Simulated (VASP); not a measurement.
# Ba2ZnCu2Se2O2 (I4/mmm) in VASP: single point with PBE

Aim: the single point of Ba2ZnCu2Se2O2 with PBE.

Everything below comes from runs of VASP 6.6.1. Logs are shortened: lines on timing, memory, paths and dates and some standing lists are left out, and cuts for length are marked.

### 1 The cell of the first run

The structure is tetragonal, space group I4/mmm (No. 139). The conventional cell has a = 4.206 Å, b = 4.206 Å, c = 19.021 Å, α = 90.00°, β = 90.00°, γ = 90.00°. Within 3.7 Å of Ba (site symmetry 4mm) lie 4 O at 2.72 Å and 4 Se at 3.38 Å and 4 Zn at 3.44 Å and 1 Ba at 3.45 Å and 4 Cu at 3.69 Å. Zn (site symmetry 4/mmm) has 4 O at 2.10 Å within 2.8 Å. Cu (site symmetry -4m2) has 4 Se at 2.54 Å and 4 Cu at 2.97 Å within 3.4 Å. Within 3.4 Å of Se (site symmetry 4mm) lie 4 Cu at 2.54 Å and 1 Zn at 3.32 Å and 4 Ba at 3.38 Å. Within 2.8 Å of O (site symmetry mmm) lie 2 Zn at 2.10 Å and 4 Ba at 2.72 Å.

### 2 Single point, PBE

File INCAR:

```
ALGO     = Normal         # electronic algorithm
EDIFF    = 1E-6           # SCF threshold, eV
ENCUT    = 600            # plane-wave cutoff, eV
GGA      = PE             # functional
GGA_COMPAT= F            
ISIF     = 2              # what is computed and relaxed
ISMEAR   = 0              # smearing method
LASPH    = T              # aspherical terms in the spheres
LCHARG   = F              # write CHGCAR
LREAL    = F              # projectors in reciprocal space
LWAVE    = F              # write WAVECAR
NBANDS   = 49             # bands
NELM     = 120            # most SCF steps
PREC     = Accurate       # precision mode
SIGMA    = 0.1            # smearing width, eV
```

File KPOINTS:

```
k-points
0
Gamma
  6 6 6
```

File POSCAR:

```
Ba2ZnCu2Se2O2
1.0
   -2.1028950000      2.1028950000      9.5103500000
    2.1028950000     -2.1028950000      9.5103500000
    2.1028950000      2.1028950000     -9.5103500000
Ba Zn Cu Se O
2 1 2 2 2
Direct
    0.0906600000      0.0906600000      0.0000000000
    0.9093400000      0.9093400000      0.0000000000
    0.5000000000      0.5000000000      0.0000000000
    0.7500000000      0.2500000000      0.5000000000
    0.2500000000      0.7500000000      0.5000000000
    0.6746560000      0.6746560000      0.0000000000
    0.3253440000      0.3253440000      0.0000000000
    0.0000000000      0.5000000000      0.5000000000
    0.5000000000      0.0000000000      0.5000000000
```

Potentials or basis: VASP PAW PBE potentials, release 64 (Ba_sv, Zn, Cu, Se, O).

Run with:

```console
cat potpaw_PBE.64/Ba_sv/POTCAR potpaw_PBE.64/Zn/POTCAR potpaw_PBE.64/Cu/POTCAR potpaw_PBE.64/Se/POTCAR potpaw_PBE.64/O/POTCAR > POTCAR
mpirun -np 1 vasp_std > vasp.out
```

OUTCAR:

```text
EDIFF = 1E-6
   ENCUT = 600
   GGA = PE
   ISIF = 2
   ISMEAR = 0
   LASPH = T
   LREAL = F
   NELM = 120
   PREC = Accurate

 ion  position               nearest neighbor table
   1  0.091  0.091  0.000-   8 2.72   9 2.72   8 2.72   9 2.72   6 3.38   6 3.38   6 3.38   6 3.38
                             3 3.44   3 3.44   3 3.44   3 3.44   2 3.45   4 3.69   5 3.69   5 3.69
   2  0.909  0.909  0.000-   8 2.72   9 2.72   9 2.72   8 2.72   7 3.38   7 3.38   7 3.38   7 3.38
                             3 3.44   3 3.44   3 3.44   3 3.44   1 3.45   4 3.69   4 3.69   5 3.69
   3  0.500  0.500  0.000-   8 2.10   9 2.10   9 2.10   8 2.10   1 3.44   1 3.44   2 3.44   2 3.44
                             2 3.44   1 3.44   1 3.44   2 3.44
   4  0.750  0.250  0.500-   7 2.54   6 2.54   7 2.54   6 2.54   2 3.69   1 3.69   2 3.69   1 3.69

   5  0.250  0.750  0.500-   7 2.54   6 2.54   7 2.54   6 2.54   2 3.69   1 3.69   1 3.69   2 3.69

   6  0.675  0.675  0.000-   5 2.54   4 2.54   4 2.54   5 2.54   1 3.38   1 3.38   1 3.38   1 3.38

   7  0.325  0.325  0.000-   4 2.54   5 2.54   5 2.54   4 2.54   2 3.38   2 3.38   2 3.38   2 3.38

   8  0.000  0.500  0.500-   3 2.10   3 2.10   1 2.72   2 2.72   2 2.72   1 2.72
   9  0.500  0.000  0.500-   3 2.10   3 2.10   1 2.72   2 2.72   1 2.72   2 2.72

  LATTYP: Found a body centered tetragonal cell.
 ALAT       =     4.2057900000
 C/A-ratio  =     4.5225035011

  Lattice vectors:

 A1 = (  -2.1028950000,   2.1028950000,   9.5103500000)
 A2 = (   2.1028950000,  -2.1028950000,   9.5103500000)
 A3 = (   2.1028950000,   2.1028950000,  -9.5103500000)

Analysis of symmetry for initial positions (statically):
=====================================================================
 Subroutine PRICEL returns:
 Original cell was already a primitive cell.

 Routine SETGRP: Setting up the symmetry group for a
 body centered tetragonal supercell.

 Subroutine GETGRP returns: Found 16 space group operations
 (whereof 16 operations were pure point group operations)
 out of a pool of 16 trial point group operations.

The static configuration has the point symmetry D_4h.

Analysis of symmetry for dynamics (positions and initial velocities):
=====================================================================
 Subroutine PRICEL returns:
 Original cell was already a primitive cell.

 Routine SETGRP: Setting up the symmetry group for a
 body centered tetragonal supercell.

 Subroutine GETGRP returns: Found 16 space group operations
 (whereof 16 operations were pure point group operations)
 out of a pool of 16 trial point group operations.

The dynamic configuration has the point symmetry D_4h.

 Subroutine INISYM returns: Found 16 space group operations
 (whereof 16 operations are pure point group operations),
 and found     1 'primitive' translations

----------------------------------------------------------------------------------------

                                     Primitive cell

  volume of cell :     168.2254

  direct lattice vectors                    reciprocal lattice vectors
    -2.102895000  2.102895000  9.510350000     0.000000000  0.237767459  0.052574301
     2.102895000 -2.102895000  9.510350000     0.237767459  0.000000000  0.052574301
     2.102895000  2.102895000 -9.510350000     0.237767459  0.237767459  0.000000000

  length of vectors
     9.964491552  9.964491552  9.964491552     0.243510619  0.243510619  0.336253965

  position of ions in fractional coordinates (direct lattice)
     0.090660000  0.090660000  0.000000000
     0.909340000  0.909340000  0.000000000
     0.500000000  0.500000000  0.000000000
     0.750000000  0.250000000  0.500000000
     0.250000000  0.750000000  0.500000000
     0.674656000  0.674656000  0.000000000
     0.325344000  0.325344000  0.000000000
     0.000000000  0.500000000  0.500000000
     0.500000000  0.000000000  0.500000000

  ion indices of the primitive-cell ions
   primitive index   ion index
                 1           1
                 2           2
                 3           3
                 4           4
                 5           5
                 6           6
                 7           7
                 8           8
                 9           9

----------------------------------------------------------------------------------------

 KPOINTS: k-points

Automatic generation of k-mesh.
 Grid dimensions read from file:
 generate k-points for:    6    6    6

 Generating k-lattice:

  Cartesian coordinates                     Fractional coordinates (reciprocal lattice)
     0.000000000  0.039627910  0.008762383     0.166666667  0.000000000 -0.000000000
     0.039627910  0.000000000  0.008762383     0.000000000  0.166666667 -0.000000000
     0.039627910  0.039627910  0.000000000     0.000000000  0.000000000  0.166666667

  Length of vectors
     0.040585103  0.040585103  0.056042327

  Shift w.r.t. Gamma in fractional coordinates (k-lattice)
     0.000000000  0.000000000  0.000000000

 Subroutine IBZKPT returns following result:
 ===========================================

 Found     30 irreducible k-points:

 Following reciprocal coordinates:
            Coordinates               Weight
  0.000000  0.000000  0.000000      1.000000
  0.166667 -0.000000  0.000000      8.000000
  0.333333  0.000000  0.000000      8.000000
  0.500000  0.000000 -0.000000      4.000000
  0.166667  0.166667  0.000000      8.000000
  0.333333  0.166667 -0.000000     16.000000
[... 16 lines left out ...]
 -0.333333 -0.333333  0.166667      8.000000
 -0.166667 -0.333333  0.166667      8.000000
 [... further k-points ...]
   k-points           NKPTS =     30   k-points in BZ     NKDIM =     30   number of bands    NBANDS=     49
   number of dos      NEDOS =    301   number of ions     NIONS =      9
   total plane-waves  NPLWV = 512000
   dimension x,y,z NGX =    80 NGY =   80 NGZ =   80
   dimension x,y,z NGXF=   160 NGYF=  160 NGZF=  160
   ions per type =               2   1   2   2   2
   NGX,Y,Z   is equivalent  to a cutoff of  13.35, 13.35, 13.35 a.u.
   NGXF,Y,Z  is equivalent  to a cutoff of  26.69, 26.69, 26.69 a.u.
 SYSTEM =  unknown system
   PREC   = accura    normal or accurate (medium, high low for compatibility)
   ISTART =      0    job   : 0-new  1-cont  2-samecut
   ICHARG =      2    charge: 1-file 2-atom 10-const
   ISPIN  =      1    spin polarized calculation?
   LNONCOLLINEAR =      F non collinear calculations
   LSORBIT =      F    spin-orbit coupling
   LASPH  =      T    aspherical Exc in radial PAW
   ENCUT  =  600.0 eV  44.10 Ry    6.64 a.u.  19.90 19.90 19.90*2*pi/ulx,y,z
   NELM   =    120;   NELMIN=  2; NELMDL= -5     # of ELM steps
   EDIFF  = 0.1E-05   stopping-criterion for ELM
   LREAL  =      F    real-space projection
   EDIFFG = 0.1E-04   stopping-criterion for IOM
   NSW    =      0    number of steps for IOM
   IBRION =     -1    ionic relax: 0-MD 1-quasi-New 2-CG
   NFREE  =      0    steps in history (QN), initial steepest desc. (CG)
   ISIF   =      2    stress and relaxation
   ISYM   =      2    0-nonsym 1-usesym 2-fastsym
   POTIM  = 0.5000    time-step for ionic-motion
   TEBEG  =    0.0;   TEEND  =   0.0 temperature during run
   PSTRESS=    0.0 pullay stress
   NELECT =      78.0000    total number of electrons
   NUPDOWN=      -1.0000    fix difference up-down
   EMIN   =  10.00;   EMAX   =-10.00  energy-range for DOS
   EFERMI =   0.00;   METHOD = LEGACY
   ISMEAR =     0;   SIGMA  =   0.10  broadening in eV -4-tet -1-fermi 0-gaus
   EFERMI_NEDOS =   21; number of points for ismear=-14 and -15
   IALGO  =     38    algorithm
   IMIX   =      4    mixing-type and parameters
     AMIX     =   0.40;   BMIX     =  1.00
     AMIX_MAG =   1.60;   BMIX_MAG =  1.00
  volume/ion in A,a.u.               =      18.69       126.14
  Fermi-wavevector in a.u.,A,eV,Ry     =   1.267095  2.394462 21.844555  1.605529
  Thomas-Fermi vector in A             =   2.400261
   LORBIT       =      0    0 simple, 1 ext, 2 COOP (PROOUT), +10 PAW based schemes
   GGA     = PE    functional components
   LHFCALC =     F    Hartree Fock is set to
   AEXX    =    0.0000 exact exchange contribution
   IVDW    =     0    specifies the selected vdW correction
   LEPSILON=     F    determine dielectric tensor
   LRPA    =     F    only Hartree local field effects (RPA)
 non-spin polarized calculation
 Gauss-broadening in eV      SIGMA  =   0.10
  energy-cutoff  :      600.00
  volume of cell :      168.23
 maximum number of plane-waves:      5662
   NGX = 39   NGY = 39   NGZ = 39

 number of electron      77.9999995 magnetization

 Free energy of the ion-electron system (eV)
  ---------------------------------------------------
  ext. energy  EPLUGINS =         0.00000000
  ---------------------------------------------------
  free energy    TOTEN  =       -41.57166695 eV

  energy without entropy =      -41.57100040  energy(sigma->0) =      -41.57133367

 E-fermi :   4.2261     XC(G=0): -10.3599

 val. band max:        4.1052006850   @ k =   0.0000   0.0000   0.0000
 cond. band min:       4.2652228959   @ k =   0.0000   0.0000   0.0000
 fundamental gap:      0.1600222109
 Fermi energy:         4.2261473801

 k-point     1 :       0.0000    0.0000    0.0000
  band No.  band energies     occupation
      1     -22.9305      2.00000
      2     -22.7678      2.00000
      3     -13.8679      2.00000
      4     -12.9610      2.00000
      5      -9.6411      2.00000
      6      -9.0524      2.00000
[... 41 lines left out ...]
     48       9.6573      0.00000
     49       9.7231      0.00000

 k-point     2 :       0.1667   -0.0000    0.0000
  band No.  band energies     occupation
      1     -22.9171      2.00000
      2     -22.7586      2.00000
      3     -13.8205      2.00000
      4     -13.0344      2.00000
      5      -9.6311      2.00000
      6      -9.1163      2.00000
[... 41 lines left out ...]
     48       9.2193      0.00000
     49       9.5727      0.00000

 k-point     3 :       0.3333    0.0000    0.0000
  band No.  band energies     occupation
      1     -22.8901      2.00000
      2     -22.7400      2.00000
      3     -13.7046      2.00000
      4     -13.2062      2.00000
      5      -9.5186      2.00000
      6      -9.2925      2.00000
[... 41 lines left out ...]
     48       9.1439      0.00000
     49       9.3801      0.00000

 k-point     4 :       0.5000    0.0000   -0.0000
  band No.  band energies     occupation
      1     -22.8764      2.00000
      2     -22.7307      2.00000
      3     -13.6176      2.00000
      4     -13.3224      2.00000
      5      -9.4635      2.00000
      6      -9.3177      2.00000
[... 977 lines left out ...]
     48       9.0822      0.00000
     49       9.1635      0.00000

 k-point    23 :      -0.3333   -0.3333    0.1667
  band No.  band energies     occupation
      1     -22.9039      2.00000
      2     -22.7497      2.00000
      3     -13.7751      2.00000
      4     -13.0973      2.00000
      5      -9.5434      2.00000
      6      -9.2210      2.00000
[... 41 lines left out ...]
     48       8.7890      0.00000
     49       9.2710      0.00000

 k-point    24 :      -0.1667   -0.3333    0.1667
  band No.  band energies     occupation
      1     -22.9170      2.00000
      2     -22.7587      2.00000
      3     -13.8203      2.00000
      4     -13.0344      2.00000
      5      -9.6037      2.00000
      6      -9.1621      2.00000
[... 41 lines left out ...]
     48       9.2108      0.00000
     49       9.5055      0.00000

 [... further k-points ...]

------------------------ aborting loop because EDIFF is reached ----------------------------------------

  FORCE on cell =-STRESS in cart. coord.  units (eV):
  Direction    XX          YY          ZZ          XY          YZ          ZX
  --------------------------------------------------------------------------------------
  -------------------------------------------------------------------------------------
  Total        1.0225126      1.0225126      2.6680749      0.0000000      0.0000000      0.0000000
  in kB        9.7383993      9.7383993     25.4107174      0.0000000      0.0000000      0.0000000
  external PRESSURE =      14.9625053 kB  Pullay stress =       0.0000000 kB

 VOLUME and BASIS-vectors are now :
 -----------------------------------------------------------------------------
  energy-cutoff  :      600.00
  volume of cell :      168.23
      direct lattice vectors                 reciprocal lattice vectors
    -2.102895000  2.102895000  9.510350000     0.000000000  0.237767459  0.052574301
     2.102895000 -2.102895000  9.510350000     0.237767459  0.000000000  0.052574301
     2.102895000  2.102895000 -9.510350000     0.237767459  0.237767459  0.000000000

 POSITION                                       TOTAL-FORCE (eV/Angst)
 -----------------------------------------------------------------------------------
      0.00000      0.00000      1.72442        -0.000000     -0.000000      0.568195
      0.00000      0.00000     17.29628        -0.000000     -0.000000     -0.568195
      0.00000      0.00000      9.51035         0.000000      0.000000     -0.000000
      0.00000      2.10290      4.75518         0.000000      0.000000      0.000000
      2.10290      0.00000      4.75518         0.000000      0.000000      0.000000
      0.00000      0.00000     12.83243         0.000000      0.000000      0.174304
      0.00000      0.00000      6.18827         0.000000      0.000000     -0.174304
      2.10290      0.00000      0.00000         0.000000      0.000000      0.000000
      0.00000      2.10290      0.00000         0.000000      0.000000      0.000000
 -----------------------------------------------------------------------------------
    total drift:                                0.000000      0.000000     -0.000000

  FREE ENERGIE OF THE ION-ELECTRON SYSTEM (eV)
  ---------------------------------------------------
  free  energy   TOTEN  =       -41.5716669458 eV

  energy  without entropy=      -41.5710003990  energy(sigma->0) =      -41.57133367
```

It took 46 min on 1 thread of Intel Xeon 8259CL, shared host; peak memory 1.2 GiB.

What came out:

* Free energy: -41.5717 eV
* Pressure: 1.5 GPa
* Largest force: 0.568 eV/Å
* Band gap on the k mesh: 0.16 eV

Forces on the atoms (eV/Å):
```
Ba   0.000  0.000  0.568
Ba   0.000  0.000 -0.568
Zn   0.000  0.000  0.000
Cu   0.000  0.000  0.000
Cu   0.000  0.000  0.000
Se   0.000  0.000  0.174
Se   0.000  0.000 -0.174
O    0.000  0.000  0.000
O    0.000  0.000  0.000
```

Stress tensor (GPa, compression positive):
```
0.97 0.00 0.00
0.00 0.97 0.00
0.00 0.00 2.54
```

Levels at points of the mesh, in eV from the valence-band top:
```
           k point  band 37  band 38  band 39  band 40  band 41  band 42
(0.00, 0.00, 0.00)    -0.53     0.00     0.00     0.16     1.99     2.04
(0.50, 0.00, 0.00)    -0.67    -0.66    -0.63     2.03     2.31     2.85
(0.50, 0.50, 0.00)    -1.19    -1.18    -0.61     1.87     2.99     3.93
(0.50, 0.50, 0.50)    -1.31    -0.05    -0.05     1.44     1.62     2.13
```

Caveat: spin-orbit coupling is left out, which moves the levels of the heavy elements.
